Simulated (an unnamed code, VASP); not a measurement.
# Cd2HgTe3 in VASP and in the unnamed code

```
CELL_PARAMETERS angstrom
-2.34477 2.34477 9.91856
2.34477 -2.34477 9.91856
2.34477 2.34477 -9.91856
ATOMIC_POSITIONS crystal
Cd 0.66688 0.66688 0.00000
Cd 0.33312 0.33312 0.00000
Hg 0.00000 0.00000 0.00000
Te 0.58400 0.08400 0.50000
Te 0.25000 0.75000 0.50000
Te 0.91600 0.41600 0.50000
```

Alike in both runs: functional PBE; k mesh 6 × 6 × 6; occupations gaussian, width 0.1 eV; no spin polarisation.

The unnamed code relaxed the structure, and its values are those at the end. VASP's run is a single point on that final structure, the one shown.

|  | VASP | unnamed code |
| --- | --- | --- |
| version | VASP 6.6.1 | unnamed code |
| potentials or method | VASP PAW PBE potentials, release 64 (Cd, Hg, Te) | scalar-relativistic, plane waves, PAW |
| plane-wave cutoff (eV) | 520 | 420 |
| valence electrons in the cell | 54 | 108 |

The unnamed code gave:

| Quantity | Value |
| --- | --- |
| gap on the k mesh at the Fermi level (eV) | none |
| pressure (GPa) | 0.1 |

Problem. Which values does VASP return?

Solution. gap on the k mesh at the Fermi level (eV): none; pressure (GPa): 0.2.

A gap of «none» marks a metal or a gap that the smearing closes. VASP's potentials hold 54 valence electrons a cell and the unnamed code's 108, so a difference there can come from the potentials and not from the codes.

Spin-orbit coupling is off throughout.

Run times:

- unnamed code: 5.6 min of wall time on 1 thread of an Intel Xeon at 2.5 GHz (Skylake/Cascade Lake), started by `dft run input.yaml --threads 1 --pin off --max-ram 2560MiB --backend cpu --events-out ev --progress --plain --runs-dir out`.

Each run was timed once on a host shared with other jobs, which can slow it. The unnamed code's time covers its whole relaxation, of 5 steps. The unnamed code was a development build.
